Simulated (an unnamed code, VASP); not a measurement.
Sb2Pt: VASP beside the unnamed code

```
CELL_PARAMETERS angstrom
6.42162 0.00000 0.00000
0.00000 6.42162 0.00000
0.00000 0.00000 6.42162
ATOMIC_POSITIONS crystal
Sb 0.37447 0.37447 0.37447
Sb 0.12553 0.62553 0.87447
Sb 0.87447 0.12553 0.62553
Sb 0.62553 0.87447 0.12553
Sb 0.62553 0.62553 0.62553
Sb 0.87447 0.37447 0.12553
Sb 0.12553 0.87447 0.37447
Sb 0.37447 0.12553 0.87447
Pt 0.00000 0.00000 0.00000
Pt 0.50000 0.00000 0.50000
Pt 0.50000 0.50000 0.00000
Pt 0.00000 0.50000 0.50000
```

Alike in both runs: functional LDA; k mesh 5 × 5 × 5; occupations fermi-dirac, width 0.1 eV; no spin polarisation.

The unnamed code relaxed the structure, and its values are those at the end. VASP's run is a single point on that final structure, the one shown.

```csv
,VASP,unnamed code
version,VASP 6.6.1,unnamed code
potentials or method,"VASP PAW LDA potentials, release 64 (Sb, Pt)",PAW plane waves
plane-wave cutoff (eV),520,420
valence electrons in the cell,80,192
```

|  | VASP | unnamed code | unnamed code less VASP |
| --- | --- | --- | --- |
| gap on the k mesh at the Fermi level (eV) | none | none | - |
| pressure (GPa) | 0.3 | 0.0 | -0.25 |
| rms of the force components (eV/Å) | 0.017 | 0.000 | -0.0168 |

The unnamed code warns that its potentials were made for another functional, while VASP's fit it. LDA's correlation is that of Perdew and Zunger in VASP and of Perdew and Wang (1992) in the unnamed code. A gap of «none» marks a metal or a gap that the smearing closes. VASP's potentials hold 80 valence electrons a cell and the unnamed code's 192, so a difference there can come from the potentials and not from the codes.

Spin-orbit coupling is off throughout.

Cost of the runs:

- unnamed code: 28 s of wall time on 4 threads of an Arm Neoverse V2, started by `dft run input.yaml --threads 4 --pin off --max-ram 10240MiB --backend cpu --events-out ev --progress --plain --runs-dir out`.

Each time is that of a single run on a shared host, so it is rough. The unnamed code's time covers its whole relaxation, of 5 steps. The unnamed code was a development build.
